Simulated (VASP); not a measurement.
# BP (Imm2) in VASP: a series of runs, part 2 of 2

VASP 6.6.1. The steps go on from the part before.

### Step 4. Single point, PBE

This run uses another cell than the first one, of 11.13 Å³/atom.

The input, INCAR:

```
PREC = Accurate
ENCUT = 500
EDIFF = 1E-6
ISMEAR = 0
SIGMA = 0.02
LREAL = False
LASPH = True
NELM = 120
ALGO = Normal
ISIF = 2
LWAVE = False
LCHARG = True
GGA = PE
LELF = True
LVHAR = True
NBANDS = 16
GGA_COMPAT = False
```

The input, KPOINTS:

```
regular mesh
0
Gamma
  12 8 12
```

The input, POSCAR:

```
BP
1.0
    3.1130547812      0.0000000000      0.0000000000
    0.0000000000      4.4025242245      0.0000000000
    0.0000000000      0.0000000000      3.2470656291
B P
2 2
Direct
    0.0000000000     -0.0022227271      0.0000060500
    0.5000000000      0.4977772729      0.5000060500
    0.5000000000      0.2522227271      0.0000060500
    0.0000000000      0.7522227271      0.5000060500
```

Potentials or basis: VASP PAW PBE potentials, release 64 (B, P).

On the command line:

```
$ cat potpaw_PBE.64/B/POTCAR potpaw_PBE.64/P/POTCAR > POTCAR
$ mpirun -np 1 vasp_std > vasp.out
```

OUTCAR:

```text
PREC = Accurate
   ENCUT = 500
   EDIFF = 1E-6
   ISMEAR = 0
   LREAL = False
   LASPH = True
   NELM = 120
   ISIF = 2
   GGA = PE

 ion  position               nearest neighbor table
   1  0.000  0.998  0.000-   3 1.92   3 1.92   4 1.95   4 1.95
   2  0.500  0.498  0.500-   4 1.92   4 1.92   3 1.95   3 1.95
   3  0.500  0.252  0.000-   1 1.92   1 1.92   2 1.95   2 1.95
   4  0.000  0.752  0.500-   2 1.92   2 1.92   1 1.95   1 1.95

  LATTYP: Found a simple orthorhombic cell.
 ALAT       =     3.1130547812
 B/A-ratio  =     1.0430480211
 C/A-ratio  =     1.4142135407

  Lattice vectors:

 A1 = (  -3.1130547812,   0.0000000000,   0.0000000000)
 A2 = (   0.0000000000,   0.0000000000,   3.2470656291)
 A3 = (   0.0000000000,   4.4025242245,   0.0000000000)

Analysis of symmetry for initial positions (statically):
=====================================================================
 Subroutine PRICEL returns following result:

  LATTYP: Found a body centered orthorhombic cell.
 ALAT       =     3.1130547812
 B/A-ratio  =     1.0430480211
 C/A-ratio  =     1.4142135407

  Lattice vectors:

 A1 = (   1.5565273906,   2.2012621122,   1.6235328146)
 A2 = (  -1.5565273906,   2.2012621122,  -1.6235328146)
 A3 = (  -1.5565273906,  -2.2012621122,   1.6235328146)

   2 primitive cells build up your supercell.

 Routine SETGRP: Setting up the symmetry group for a
 simple orthorhombic supercell.

 Subroutine GETGRP returns: Found  4 space group operations
 (whereof  2 operations were pure point group operations)
 out of a pool of  8 trial point group operations.

The static configuration has the point symmetry C_1h.
 The point group associated with its full space group is C_2v.

Analysis of symmetry for dynamics (positions and initial velocities):
=====================================================================
 Subroutine PRICEL returns following result:

  LATTYP: Found a body centered orthorhombic cell.
 ALAT       =     3.1130547812
 B/A-ratio  =     1.0430480211
 C/A-ratio  =     1.4142135407

  Lattice vectors:

 A1 = (   1.5565273906,   2.2012621122,   1.6235328146)
 A2 = (  -1.5565273906,   2.2012621122,  -1.6235328146)
 A3 = (  -1.5565273906,  -2.2012621122,   1.6235328146)

   2 primitive cells build up your supercell.

 Routine SETGRP: Setting up the symmetry group for a
 simple orthorhombic supercell.

 Subroutine GETGRP returns: Found  4 space group operations
 (whereof  2 operations were pure point group operations)
 out of a pool of  8 trial point group operations.

The dynamic configuration has the point symmetry C_1h.
 The point group associated with its full space group is C_2v.

 Subroutine INISYM returns: Found  4 space group operations
 (whereof  2 operations are pure point group operations),
 and found     2 'primitive' translations

----------------------------------------------------------------------------------------

                                     Primitive cell

  volume of cell :      22.2510

  direct lattice vectors                    reciprocal lattice vectors
[... 38 lines left out ...]
 ===========================================

 Found    245 irreducible k-points:

 Following reciprocal coordinates:
            Coordinates               Weight
  0.000000  0.000000  0.000000      1.000000
  0.083333  0.000000  0.000000      2.000000
  0.166667  0.000000  0.000000      2.000000
  0.250000  0.000000  0.000000      2.000000
  0.333333  0.000000  0.000000      2.000000
  0.416667  0.000000  0.000000      2.000000
[... 16 lines left out ...]
  0.083333  0.375000  0.000000      4.000000
  0.166667  0.375000  0.000000      4.000000
 [... further k-points ...]
   k-points           NKPTS =    245   k-points in BZ     NKDIM =    245   number of bands    NBANDS=     16
   number of dos      NEDOS =    301   number of ions     NIONS =      4
   total plane-waves  NPLWV =  18432
   dimension x,y,z NGX =    24 NGY =   32 NGZ =   24
   dimension x,y,z NGXF=    48 NGYF=   64 NGZF=   48
   ions per type =               2   2
   NGX,Y,Z   is equivalent  to a cutoff of  12.82, 12.08, 12.29 a.u.
   NGXF,Y,Z  is equivalent  to a cutoff of  25.63, 24.17, 24.58 a.u.
 SYSTEM =  unknown system
   PREC   = accura    normal or accurate (medium, high low for compatibility)
   ISTART =      0    job   : 0-new  1-cont  2-samecut
   ICHARG =      2    charge: 1-file 2-atom 10-const
   ISPIN  =      1    spin polarized calculation?
   LNONCOLLINEAR =      F non collinear calculations
   LSORBIT =      F    spin-orbit coupling
   LASPH  =      T    aspherical Exc in radial PAW
   ENCUT  =  500.0 eV  36.75 Ry    6.06 a.u.   5.68  8.03  5.92*2*pi/ulx,y,z
   NELM   =    120;   NELMIN=  2; NELMDL= -5     # of ELM steps
   EDIFF  = 0.1E-05   stopping-criterion for ELM
   LREAL  =      F    real-space projection
   EDIFFG = 0.1E-04   stopping-criterion for IOM
   NSW    =      0    number of steps for IOM
   IBRION =     -1    ionic relax: 0-MD 1-quasi-New 2-CG
   NFREE  =      0    steps in history (QN), initial steepest desc. (CG)
   ISIF   =      2    stress and relaxation
   ISYM   =      2    0-nonsym 1-usesym 2-fastsym
   POTIM  = 0.5000    time-step for ionic-motion
   TEBEG  =    0.0;   TEEND  =   0.0 temperature during run
   PSTRESS=    0.0 pullay stress
   NELECT =      16.0000    total number of electrons
   NUPDOWN=      -1.0000    fix difference up-down
   EMIN   =  10.00;   EMAX   =-10.00  energy-range for DOS
   EFERMI =   0.00;   METHOD = LEGACY
   ISMEAR =     0;   SIGMA  =   0.02  broadening in eV -4-tet -1-fermi 0-gaus
   EFERMI_NEDOS =   21; number of points for ismear=-14 and -15
   IALGO  =     38    algorithm
   IMIX   =      4    mixing-type and parameters
     AMIX     =   0.40;   BMIX     =  1.00
     AMIX_MAG =   1.60;   BMIX_MAG =  1.00
  volume/ion in A,a.u.               =      11.13        75.08
  Fermi-wavevector in a.u.,A,eV,Ry     =   1.164095  2.199820 18.437478  1.355116
  Thomas-Fermi vector in A             =   2.300637
   LORBIT       =      0    0 simple, 1 ext, 2 COOP (PROOUT), +10 PAW based schemes
   GGA     = PE    functional components
   LHFCALC =     F    Hartree Fock is set to
   AEXX    =    0.0000 exact exchange contribution
   IVDW    =     0    specifies the selected vdW correction
   LEPSILON=     F    determine dielectric tensor
   LRPA    =     F    only Hartree local field effects (RPA)
 non-spin polarized calculation
 Gauss-broadening in eV      SIGMA  =   0.02
  energy-cutoff  :      500.00
  volume of cell :       44.50
 maximum number of plane-waves:      1148
 NGX is ok and might be reduce to    24
   NGX = 11   NGY = 17   NGZ = 11

 number of electron      16.0000000 magnetization

 Free energy of the ion-electron system (eV)
  ---------------------------------------------------
  ext. energy  EPLUGINS =         0.00000000
  ---------------------------------------------------
  free energy    TOTEN  =       -25.72824086 eV

  energy without entropy =      -25.72824086  energy(sigma->0) =      -25.72824086

 E-fermi :   8.2449     XC(G=0): -11.1199

 val. band max:        8.1674873953   @ k =   0.0000   0.0000   0.0000
 cond. band min:       8.7729974327   @ k =   0.0000   0.0000   0.0000
 fundamental gap:      0.6055100374
 Fermi energy:         8.2448831834

 k-point     1 :       0.0000    0.0000    0.0000
  band No.  band energies     occupation
      1      -7.8836      2.00000
      2      -2.6358      2.00000
      3      -0.6778      2.00000
      4       3.2232      2.00000
      5       3.9597      2.00000
      6       7.7580      2.00000
[... 433 lines left out ...]
      3       1.9514      2.00000
      4       3.6636      2.00000
      5       4.2626      2.00000
      6       4.3462      2.00000
[... 8 lines left out ...]
     15      16.2243      0.00000
     16      16.3290      0.00000

 [... further k-points ...]

------------------------ aborting loop because EDIFF is reached ----------------------------------------

  FORCE on cell =-STRESS in cart. coord.  units (eV):
  Direction    XX          YY          ZZ          XY          YZ          ZX
  --------------------------------------------------------------------------------------
  -------------------------------------------------------------------------------------
  Total        4.5643206      3.7244753     -0.0825562      0.0000000      0.0000000      0.0000000
  in kB      164.3263243    134.0899104     -2.9722177      0.0000000      0.0000000      0.0000000
  external PRESSURE =      98.4813390 kB  Pullay stress =       0.0000000 kB

 VOLUME and BASIS-vectors are now :
 -----------------------------------------------------------------------------
  energy-cutoff  :      500.00
  volume of cell :       44.50
      direct lattice vectors                 reciprocal lattice vectors
     3.113054781  0.000000000  0.000000000     0.321227884  0.000000000  0.000000000
     0.000000000  4.402524224  0.000000000     0.000000000  0.227142419  0.000000000
     0.000000000  0.000000000  3.247065629     0.000000000  0.000000000  0.307970369

 POSITION                                       TOTAL-FORCE (eV/Angst)
 -----------------------------------------------------------------------------------
      0.00000      4.39274      0.00002         0.000000      0.002716      0.000000
      1.55653      2.19148      1.62355         0.000000      0.002716      0.000000
      1.55653      1.11042      0.00002        -0.000000     -0.002716     -0.000000
      0.00000      3.31168      1.62355         0.000000     -0.002716     -0.000000
 -----------------------------------------------------------------------------------
    total drift:                               -0.000000     -0.000206     -0.000001

  FREE ENERGIE OF THE ION-ELECTRON SYSTEM (eV)
  ---------------------------------------------------
  free  energy   TOTEN  =       -25.7282408597 eV

  energy  without entropy=      -25.7282408597  energy(sigma->0) =      -25.72824086
```

OSZICAR:

```text
N       E                     dE             d eps       ncg     rms          rms(c)
DAV:   1     0.303496525750E+02    0.30350E+02   -0.69525E+03  7840   0.877E+02
DAV:   2    -0.252455929841E+02   -0.55595E+02   -0.50584E+02 11112   0.153E+02
DAV:   3    -0.273508429732E+02   -0.21052E+01   -0.20947E+01 10568   0.276E+01
DAV:   4    -0.273644325300E+02   -0.13590E-01   -0.13587E-01  9464   0.269E+00
DAV:   5    -0.273645785008E+02   -0.14597E-03   -0.14596E-03 10568   0.270E-01    0.109E+01
DAV:   6    -0.259520089431E+02    0.14126E+01   -0.14121E+00 10072   0.758E+00    0.608E+00
DAV:   7    -0.257434299696E+02    0.20858E+00   -0.48646E-01 10584   0.406E+00    0.176E+00
DAV:   8    -0.257273522724E+02    0.16078E-01   -0.45366E-02  9576   0.136E+00    0.317E-01
DAV:   9    -0.257279212722E+02   -0.56900E-03   -0.25937E-03 10184   0.334E-01    0.127E-01
DAV:  10    -0.257281962606E+02   -0.27499E-03   -0.33725E-04  9448   0.113E-01    0.402E-02
DAV:  11    -0.257282388828E+02   -0.42622E-04   -0.45373E-05 10032   0.429E-02    0.383E-02
DAV:  12    -0.257282403276E+02   -0.14448E-05   -0.43700E-06  9256   0.125E-02    0.379E-03
DAV:  13    -0.257282408597E+02   -0.53214E-06   -0.14304E-06  7392   0.770E-03
   1 F= -.25728241E+02 E0= -.25728241E+02  d E =-.307132E-11
```

Wall time 2.4 min (1 thread of Intel Xeon 8259CL, shared host); peak memory 0.25 GiB.

What came out:

```yaml
Free_energy: -25.7282 eV
Pressure: 9.8 GPa
Band_gap_on_the_k_mesh: 0.61 eV
```

Forces on the atoms (eV/Å):
```
B    0.000  0.003  0.000
B    0.000  0.003  0.000
P    0.000 -0.003  0.000
P    0.000 -0.003  0.000
```

Stress tensor (GPa, compression positive):
```
16.43  0.00  0.00
 0.00 13.41  0.00
 0.00  0.00 -0.30
```

Levels at points of the mesh, in eV from the valence-band top:
```
           k point  band 4  band 5  band 6  band 7  band 8  band 9  band 10  band 11  band 12  band 13
(0.00, 0.00, 0.00)   -4.94   -4.21   -0.41   -0.03    0.00    0.61     1.60     3.04     3.19     3.72
(0.50, 0.00, 0.00)   -6.71   -5.42   -5.42   -2.52   -2.52    3.29     3.29     6.24     6.24     7.46
(0.00, 0.50, 0.00)   -3.71   -3.44   -3.44   -2.77   -2.77    1.47     1.47     4.88     4.88     7.80
(0.50, 0.50, 0.00)   -9.51   -2.30   -2.30   -1.93   -1.93    3.49     3.49     4.23     4.23     4.86
(0.00, 0.00, 0.50)   -6.66   -5.59   -5.59   -2.07   -2.07    3.87     3.87     6.59     6.59     8.06
(0.50, 0.00, 0.50)   -9.05   -4.38   -4.38   -4.33   -4.33    1.17     1.17     1.57     1.57    12.03
(0.00, 0.50, 0.50)   -9.57   -1.86   -1.86   -1.72   -1.72    4.23     4.23     4.71     4.71     4.77
(0.50, 0.50, 0.50)   -8.44   -6.10   -6.10   -5.92   -5.92    5.39     5.39     7.00     7.00     7.65
```

Caveat: the stress differs along the axes, from -0 to 16 GPa; semilocal functionals underestimate gaps, and a narrow one can read as zero. A k mesh can miss the band edges.

### Step 5. Single point, PBE

The input, INCAR:

```
ALGO     = Normal         # electronic algorithm
EDIFF    = 1E-6           # SCF threshold, eV
ENCUT    = 500            # plane-wave cutoff, eV
GGA      = PE             # functional
GGA_COMPAT= False        
ISIF     = 2              # what is computed and relaxed
ISMEAR   = 0              # smearing method
LASPH    = True           # aspherical terms in the spheres
LCHARG   = False          # write CHGCAR
LREAL    = False          # projectors in reciprocal space
LWAVE    = False          # write WAVECAR
NBANDS   = 16             # bands
NELM     = 120            # most SCF steps
PREC     = Accurate       # precision mode
SIGMA    = 0.02           # smearing width, eV
```

The input, KPOINTS:

```
k-points
0
Gamma
  12 8 12
```

The input, POSCAR:

```
BP
1.0
    3.1130547812      0.0000000000      0.0000000000
    0.0000000000      4.4025242245      0.0000000000
    0.0000000000      0.0000000000      3.3008624118
B P
2 2
Direct
    0.0000000000      0.0000000000      0.0000000000
    0.5000000000      0.5000000000      0.5000121000
    0.5000000000      0.2500000000      0.0000000000
    0.0000000000      0.7500000000      0.5000121000
```

On the command line:

```
$ cat potpaw_PBE.64/B/POTCAR potpaw_PBE.64/P/POTCAR > POTCAR
$ mpirun -np 1 vasp_std > vasp.out
```

Run time: 2.6 min. Hardware: 1 thread of Intel Xeon 8259CL, shared host; peak memory 0.25 GiB.

It converged, with:

```
Free energy            : -25.6985 eV
Pressure               : 7.2 GPa
Largest force          : 0.526 eV/Å
Band gap on the k mesh : 0.50 eV
```

Forces in eV/Å, atoms in the order of the input:
```
B    0.000 -0.526  0.001
B    0.000 -0.526 -0.001
P    0.000  0.526  0.001
P    0.000  0.526 -0.001
```

Stress tensor (GPa, compression positive):
```
17.67  0.00  0.00
 0.00 11.98  0.00
 0.00  0.00 -8.02
```

Levels at points of the mesh, in eV from the valence-band top:
```csv
k point,band 5,band 6,band 7,band 8,band 9,band 10,band 11,band 12
"(0.00, 0.00, 0.00)",-4.14,-0.28,-0.17,0.00,0.50,1.65,2.78,3.05
"(0.50, 0.00, 0.00)",-5.27,-5.27,-2.51,-2.51,3.20,3.20,6.00,6.00
"(0.00, 0.50, 0.00)",-3.47,-3.47,-2.74,-2.74,1.45,1.45,4.90,4.90
"(0.50, 0.50, 0.00)",-2.27,-2.27,-2.00,-2.00,3.21,3.21,3.99,3.99
"(0.00, 0.00, 0.50)",-5.50,-5.50,-2.13,-2.13,3.81,3.81,6.73,6.73
"(0.50, 0.00, 0.50)",-4.29,-4.29,-4.22,-4.22,1.24,1.24,1.63,1.63
"(0.00, 0.50, 0.50)",-1.95,-1.95,-1.52,-1.52,4.25,4.25,4.53,4.53
"(0.50, 0.50, 0.50)",-5.98,-5.98,-5.83,-5.83,5.49,5.49,6.98,6.98
```

Caveat: the stress differs along the axes, from -8 to 18 GPa; semilocal functionals underestimate gaps, and a narrow one can read as zero. A k mesh can miss the band edges.

### Step 6. Summary

| cell | k mesh | smearing | gap on the mesh (eV) | pressure (GPa) | largest force (eV/Å) |
| --- | --- | --- | --- | --- | --- |
| a = 3.113, b = 4.403, c = 3.301 Å, 4 atoms, atomic positions A | 6 × 4 × 6 | gaussian 0.1 eV | 0.50 | 7.3 | 0.52 |
| a = 3.113, b = 4.403, c = 3.247 Å, 4 atoms, atomic positions B | 10 × 6 × 8 | gaussian 0.02 eV | 0.61 | 9.9 | - |
| a = 3.113, b = 4.403, c = 3.247 Å, 4 atoms, atomic positions B | 12 × 8 × 12 | gaussian 0.02 eV | 0.61 | 9.8 | - |
| a = 3.113, b = 4.403, c = 3.301 Å, 4 atoms, atomic positions A | 12 × 8 × 12 | gaussian 0.02 eV | 0.50 | 7.2 | 0.53 |

Alike in all rows: task single point; level PBE; potentials or basis VASP PAW PBE potentials, release 64 (B, P); no spin polarisation; cutoff (eV) 500.

Caveats: semilocal functionals underestimate gaps, and a narrow one can read as zero; the stress differs along the axes, from -8 to 18 GPa (at least some runs); the stress differs along the axes, from -0 to 16 GPa (at least some runs).

Absolute energies hang on the potentials; compare differences alone.
